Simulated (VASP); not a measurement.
# Si2Ge (P2_1/m) in VASP: single point with PBEsol

Aim: the single point of Si2Ge with PBEsol.

All numbers are computed with VASP 6.6.1; they aren't measurements. Logs are shortened: lines on timing, memory, paths and dates and some standing lists are left out, and cuts for length are marked.

## Step 1: The cell of the first run

The structure is monoclinic, space group P2_1/m (No. 11). Conventional cell: a = 3.431 Å, b = 3.445 Å, c = 8.724 Å, α = 90.00°, β = 101.31°, γ = 90.00°. Within 3.5 Å of Ge (site symmetry m) lie 10 Si at 2.65 to 3.28 Å and 4 Ge at 3.43 to 3.44 Å. Si (site symmetry m) has 8 Si at 2.44 to 3.59 Å and 6 Ge at 2.65 to 3.28 Å within 3.6 Å. Within 3.6 Å of Si (site symmetry m) lie 10 Si at 2.49 to 3.59 Å and 4 Ge at 2.70 to 3.13 Å.

## Step 2: Single point, PBEsol

File INCAR:

```
SYSTEM = Si2Ge
ALGO = Fast ; EDIFF = 1E-6
ENCUT = 520 ; GGA = PS
ISIF = 2 ; ISMEAR = 0
LASPH = .TRUE. ; LCHARG = .FALSE.
LREAL = .FALSE. ; LWAVE = .FALSE.
NBANDS = 56 ; NELM = 60
PREC = Accurate ; SIGMA = 0.1
```

File KPOINTS:

```
k-points
0
G
  8 8 6
  0 0 0
```

File POSCAR:

```
Si2Ge
1.0
    3.4305473556     -0.0007696263     -3.4448289266
    3.4305473556     -0.0007696263      3.4448289266
   -1.7133915346     -8.5545356441      0.0000000000
Ge Si
4 8
Direct
    0.0689953782      0.8189953782      0.7751627784
    0.5689953782      0.3189953782      0.7751627784
    0.9310046218      0.1810046218      0.2248372216
    0.4310046218      0.6810046218      0.2248372216
    0.9000036765      0.6500036765      0.1012676855
    0.4000036765      0.1500036765      0.1012676855
    0.0999963235      0.3499963235      0.8987323145
    0.5999963235      0.8499963235      0.8987323145
    0.7576483696      0.5076483696      0.5308576528
    0.2576483696      1.0076483696      0.5308576528
    0.2423516304      0.4923516304      0.4691423472
    0.7423516304     -0.0076483696      0.4691423472
```

Potentials or basis: VASP PAW PBE potentials, release 64 (Ge_d, Si).

Started as:

```console
cat potpaw_PBE.64/Ge_d/POTCAR potpaw_PBE.64/Si/POTCAR > POTCAR
mpirun -np 1 vasp_std > vasp.out
```

OUTCAR:

```text
SYSTEM = Si2Ge
   EDIFF = 1E-6
   ENCUT = 520
   GGA = PS
   ISIF = 2
   ISMEAR = 0
   LASPH = .TRUE.
   LREAL = .FALSE.
   NELM = 60
   PREC = Accurate

 ion  position               nearest neighbor table
   1  0.069  0.819  0.775-   7 2.65   8 2.65   8 2.65   7 2.65  10 2.70   9 2.71
   2  0.569  0.319  0.775-   7 2.65   8 2.65   7 2.65   8 2.65   9 2.70  10 2.71
   3  0.931  0.181  0.225-   5 2.65   6 2.65   5 2.65   6 2.65  12 2.70  11 2.71
   4  0.431  0.681  0.225-   5 2.65   6 2.65   6 2.65   5 2.65  11 2.70  12 2.71
   5  0.900  0.650  0.101-   7 2.44   8 2.44   3 2.65   4 2.65   4 2.65   3 2.65
   6  0.400  0.150  0.101-   7 2.44   8 2.44   3 2.65   4 2.65   3 2.65   4 2.65
   7  0.100  0.350  0.899-   5 2.44   6 2.44   1 2.65   2 2.65   1 2.65   2 2.65
   8  0.600  0.850  0.899-   5 2.44   6 2.44   1 2.65   2 2.65   2 2.65   1 2.65
   9  0.758  0.508  0.531-  12 2.49  11 2.49  11 2.49  12 2.49   2 2.70   1 2.71
  10  0.258  0.008  0.531-  11 2.49  12 2.49  11 2.49  12 2.49   1 2.70   2 2.71
  11  0.242  0.492  0.469-   9 2.49  10 2.49   9 2.49  10 2.49   4 2.70   3 2.71
  12  0.742  0.992  0.469-  10 2.49   9 2.49   9 2.49  10 2.49   3 2.70   4 2.71

  LATTYP: Found a base centered monoclinic cell.
 ALAT       =     6.8610948839
 B/A-ratio  =     1.0041630337
 C/A-ratio  =     1.2715807835
 COS(beta)  =    -0.1961699580

  Lattice vectors:

 A1 = (   3.4305473556,  -0.0007696263,  -3.4448289266)
 A2 = (   3.4305473556,  -0.0007696263,   3.4448289266)
 A3 = (  -1.7133915346,  -8.5545356441,   0.0000000000)

Analysis of symmetry for initial positions (statically):
=====================================================================
 Subroutine PRICEL returns following result:

  LATTYP: Found a simple monoclinic cell.
 ALAT       =     3.4305474419
 B/A-ratio  =     1.0041630337
 C/A-ratio  =     2.5431615670
 COS(beta)  =    -0.1961699580

  Lattice vectors:

 A1 = (   3.4305473556,  -0.0007696263,   0.0000000000)
 A2 = (   0.0000000000,   0.0000000000,   3.4448289266)
 A3 = (  -1.7133915346,  -8.5545356441,   0.0000000000)

   2 primitive cells build up your supercell.

 Routine SETGRP: Setting up the symmetry group for a
 base centered monoclinic supercell.

 Subroutine GETGRP returns: Found  4 space group operations
 (whereof  2 operations were pure point group operations)
 out of a pool of  4 trial point group operations.

The static configuration has the point symmetry S_2 .
 The point group associated with its full space group is C_2h.

Analysis of symmetry for dynamics (positions and initial velocities):
=====================================================================
 Subroutine PRICEL returns following result:

  LATTYP: Found a simple monoclinic cell.
 ALAT       =     3.4305474419
 B/A-ratio  =     1.0041630337
 C/A-ratio  =     2.5431615670
 COS(beta)  =    -0.1961699580

  Lattice vectors:

 A1 = (   3.4305473556,  -0.0007696263,   0.0000000000)
 A2 = (   0.0000000000,   0.0000000000,   3.4448289266)
 A3 = (  -1.7133915346,  -8.5545356441,   0.0000000000)

   2 primitive cells build up your supercell.

 Routine SETGRP: Setting up the symmetry group for a
 base centered monoclinic supercell.

 Subroutine GETGRP returns: Found  4 space group operations
 (whereof  2 operations were pure point group operations)
 out of a pool of  4 trial point group operations.

The dynamic configuration has the point symmetry S_2 .
 The point group associated with its full space group is C_2h.

 Subroutine INISYM returns: Found  4 space group operations
 (whereof  2 operations are pure point group operations),
 and found     2 'primitive' translations

----------------------------------------------------------------------------------------

                                     Primitive cell

  volume of cell :     101.0990

  direct lattice vectors                    reciprocal lattice vectors
     3.430547356 -0.000769626  0.000000000     0.291485575 -0.058381768 -0.000000000
     0.000000000  0.000000000  3.444828927     0.000000000  0.000000000  0.290290177
    -1.713391535 -8.554535644  0.000000000    -0.000026224 -0.116891800  0.000000000

  length of vectors
     3.430547442  3.444828927  8.724436408     0.297274740  0.290290177  0.116891803

  position of ions in fractional coordinates (direct lattice)
     0.887990756  0.750000000  0.775162778
     0.112009244  0.250000000  0.224837222
     0.550007353  0.750000000  0.101267685
     0.449992647  0.250000000  0.898732315
     0.265296739  0.750000000  0.530857653
     0.734703261  0.250000000  0.469142347

  ion indices of the primitive-cell ions
   primitive index   ion index
                 1           1
                 2           3
                 3           5
                 4           7
                 5          10
                 6          11

----------------------------------------------------------------------------------------

 KPOINTS: k-points

Automatic generation of k-mesh.
 Grid dimensions read from file:
 generate k-points for:    8    8    6

 Generating k-lattice:

  Cartesian coordinates                     Fractional coordinates (reciprocal lattice)
     0.018217848 -0.003648861 -0.018143136     0.125000000  0.000000000  0.000000000
     0.018217848 -0.003648861  0.018143136     0.000000000  0.125000000  0.000000000
    -0.000004371 -0.019481967  0.000000000     0.000000000  0.000000000  0.166666667

  Length of vectors
     0.025968781  0.025968781  0.019481967

  Shift w.r.t. Gamma in fractional coordinates (k-lattice)
     0.000000000  0.000000000  0.000000000

 Subroutine IBZKPT returns following result:
 ===========================================

 Found    114 irreducible k-points:

 Following reciprocal coordinates:
            Coordinates               Weight
  0.000000  0.000000  0.000000      1.000000
  0.125000  0.000000 -0.000000      4.000000
  0.250000  0.000000 -0.000000      4.000000
  0.375000  0.000000 -0.000000      4.000000
  0.500000  0.000000 -0.000000      2.000000
  0.125000  0.125000 -0.000000      2.000000
[... 16 lines left out ...]
  0.125000 -0.000000  0.166667      4.000000
  0.250000  0.000000  0.166667      4.000000
 [... further k-points ...]
   k-points           NKPTS =    114   k-points in BZ     NKDIM =    114   number of bands    NBANDS=     56
   number of dos      NEDOS =    301   number of ions     NIONS =     12
   total plane-waves  NPLWV =  90720
   dimension x,y,z NGX =    36 NGY =   36 NGZ =   70
   dimension x,y,z NGXF=    72 NGYF=   72 NGZF=  140
   ions per type =               4   8
   NGX,Y,Z   is equivalent  to a cutoff of  12.31, 12.31, 13.34 a.u.
   NGXF,Y,Z  is equivalent  to a cutoff of  24.62, 24.62, 26.68 a.u.
 SYSTEM =  Si2Ge
   PREC   = accura    normal or accurate (medium, high low for compatibility)
   ISTART =      0    job   : 0-new  1-cont  2-samecut
   ICHARG =      2    charge: 1-file 2-atom 10-const
   ISPIN  =      1    spin polarized calculation?
   LNONCOLLINEAR =      F non collinear calculations
   LSORBIT =      F    spin-orbit coupling
   LASPH  =      T    aspherical Exc in radial PAW
   ENCUT  =  520.0 eV  38.22 Ry    6.18 a.u.   9.04  9.04 16.22*2*pi/ulx,y,z
   NELM   =     60;   NELMIN=  2; NELMDL= -5     # of ELM steps
   EDIFF  = 0.1E-05   stopping-criterion for ELM
   LREAL  =      F    real-space projection
   EDIFFG = 0.1E-04   stopping-criterion for IOM
   NSW    =      0    number of steps for IOM
   IBRION =     -1    ionic relax: 0-MD 1-quasi-New 2-CG
   NFREE  =      0    steps in history (QN), initial steepest desc. (CG)
   ISIF   =      2    stress and relaxation
   ISYM   =      2    0-nonsym 1-usesym 2-fastsym
   POTIM  = 0.5000    time-step for ionic-motion
   TEBEG  =    0.0;   TEEND  =   0.0 temperature during run
   PSTRESS=    0.0 pullay stress
   NELECT =      88.0000    total number of electrons
   NUPDOWN=      -1.0000    fix difference up-down
   EMIN   =  10.00;   EMAX   =-10.00  energy-range for DOS
   EFERMI =   0.00;   METHOD = LEGACY
   ISMEAR =     0;   SIGMA  =   0.10  broadening in eV -4-tet -1-fermi 0-gaus
   EFERMI_NEDOS =   21; number of points for ismear=-14 and -15
   IALGO  =     68    algorithm
   IMIX   =      4    mixing-type and parameters
     AMIX     =   0.40;   BMIX     =  1.00
     AMIX_MAG =   1.60;   BMIX_MAG =  1.00
  volume/ion in A,a.u.               =      16.85       113.71
  Fermi-wavevector in a.u.,A,eV,Ry     =   1.240633  2.344457 20.941687  1.539171
  Thomas-Fermi vector in A             =   2.375065
   LORBIT       =      0    0 simple, 1 ext, 2 COOP (PROOUT), +10 PAW based schemes
   GGA     = PS    functional components
   LHFCALC =     F    Hartree Fock is set to
   AEXX    =    0.0000 exact exchange contribution
   IVDW    =     0    specifies the selected vdW correction
   LEPSILON=     F    determine dielectric tensor
   LRPA    =     F    only Hartree local field effects (RPA)
 non-spin polarized calculation
 RMM-DIIS sequential band-by-band and
 Gauss-broadening in eV      SIGMA  =   0.10
  energy-cutoff  :      520.00
  volume of cell :      202.20
 maximum number of plane-waves:      5472
   NGX = 19   NGY = 19   NGZ = 33

 number of electron      87.9999893 magnetization

 Free energy of the ion-electron system (eV)
  ---------------------------------------------------
  ext. energy  EPLUGINS =         0.00000000
  ---------------------------------------------------
  free energy    TOTEN  =       -61.48831830 eV

  energy without entropy =      -61.46434416  energy(sigma->0) =      -61.47633123

 E-fermi :   7.8914     XC(G=0): -11.0058

 val. band max:        7.8890998845   @ k =   0.3750   0.3750   0.5000
 cond. band min:       7.8927533348   @ k =   0.2500   0.2500   0.5000
 fundamental gap:      0.0036534503
 Fermi energy:         7.8914266025

 k-point     1 :       0.0000    0.0000    0.0000
  band No.  band energies     occupation
      1     -16.6943      2.00000
      2     -16.6933      2.00000
      3     -16.6906      2.00000
      4     -16.6906      2.00000
      5     -16.6876      2.00000
      6     -16.6876      2.00000
[... 1405 lines left out ...]
     55      11.1353      0.00000
     56      11.9120      0.00000

 [... further k-points ...]
[... 5 lines left out ...]
  --------------------------------------------------------------------------------------
  -------------------------------------------------------------------------------------
  Total        0.0975134      0.1492699      0.1992815     -0.0541589      0.0000000      0.0000000
  in kB        0.7726765      1.1827851      1.5790672     -0.4291445      0.0000000      0.0000000
  external PRESSURE =       1.1781763 kB  Pullay stress =       0.0000000 kB

 VOLUME and BASIS-vectors are now :
 -----------------------------------------------------------------------------
  energy-cutoff  :      520.00
  volume of cell :      202.20
      direct lattice vectors                 reciprocal lattice vectors
     3.430547356 -0.000769626 -3.444828927     0.145742787 -0.029190884 -0.145145089
     3.430547356 -0.000769626  3.444828927     0.145742787 -0.029190884  0.145145089
    -1.713391535 -8.554535644  0.000000000    -0.000026224 -0.116891800  0.000000000

 POSITION                                       TOTAL-FORCE (eV/Angst)
 -----------------------------------------------------------------------------------
      1.71814     -6.63184      2.58362        -0.000126      0.001000      0.000000
      1.71814     -6.63184     -0.86121        -0.000126      0.001000      0.000000
      3.42957     -1.92423     -2.58362         0.000126     -0.001000      0.000000
      3.42957     -1.92423      0.86121         0.000126     -0.001000      0.000000
      5.14386     -0.86749     -0.86121        -0.002578     -0.009681      0.000000
      1.71332     -0.86672     -0.86121        -0.002578     -0.009681      0.000000
      0.00384     -7.68858      0.86121         0.002578      0.009681      0.000000
      3.43439     -7.68935      0.86121         0.002578      0.009681      0.000000
      3.43109     -4.54221     -0.86121        -0.001038     -0.004071      0.000000
      0.00055     -4.54144     -0.86121        -0.001038     -0.004071      0.000000
      1.71661     -4.01386      0.86121         0.001038      0.004071      0.000000
      5.14716     -4.01463      0.86121         0.001038      0.004071      0.000000
 -----------------------------------------------------------------------------------
    total drift:                                0.000000      0.000000     -0.000000

  FREE ENERGIE OF THE ION-ELECTRON SYSTEM (eV)
  ---------------------------------------------------
  free  energy   TOTEN  =       -61.4883182955 eV

  energy  without entropy=      -61.4643441563  energy(sigma->0) =      -61.47633123
```

Run time: 20 min. Hardware: 1 thread of Oxide Virtual Turin-like, shared host; peak memory 0.9 GiB.

What came out:

* Free energy: -61.4883 eV
* Pressure: 0.1 GPa
* Largest force: 0.010 eV/Å
* Band gap on the k mesh: zero (bands 44 and 45 overlap by 2.17 eV)

Forces in eV/Å, atoms in the order of the input:
```
Ge   0.000  0.001  0.000
Ge   0.000  0.001  0.000
Ge   0.000 -0.001  0.000
Ge   0.000 -0.001  0.000
Si  -0.003 -0.010  0.000
Si  -0.003 -0.010  0.000
Si   0.003  0.010  0.000
Si   0.003  0.010  0.000
Si  -0.001 -0.004  0.000
Si  -0.001 -0.004  0.000
Si   0.001  0.004  0.000
Si   0.001  0.004  0.000
```

Levels at points of the mesh, in eV from the Fermi level:
```tsv
k point	band 42	band 43	band 44	band 45	band 46	band 47
(0.00, 0.00, 0.00)	-0.99	-0.96	-0.29	-0.29	-0.10	0.11
(0.50, 0.00, 0.00)	-2.32	-0.46	-0.46	0.19	0.19	1.24
(0.50, 0.50, 0.00)	0.59	0.59	0.93	1.09	1.86	1.86
(0.00, 0.00, 0.50)	-0.99	-0.99	-0.59	-0.29	-0.29	0.04
(0.50, 0.00, 0.50)	-1.16	-0.31	-0.31	0.42	0.42	1.04
(0.50, 0.50, 0.50)	0.61	0.61	0.94	1.08	2.20	2.20
```

Caveat: the PAW data sets were made with another functional, which shifts forces and pressure a little.
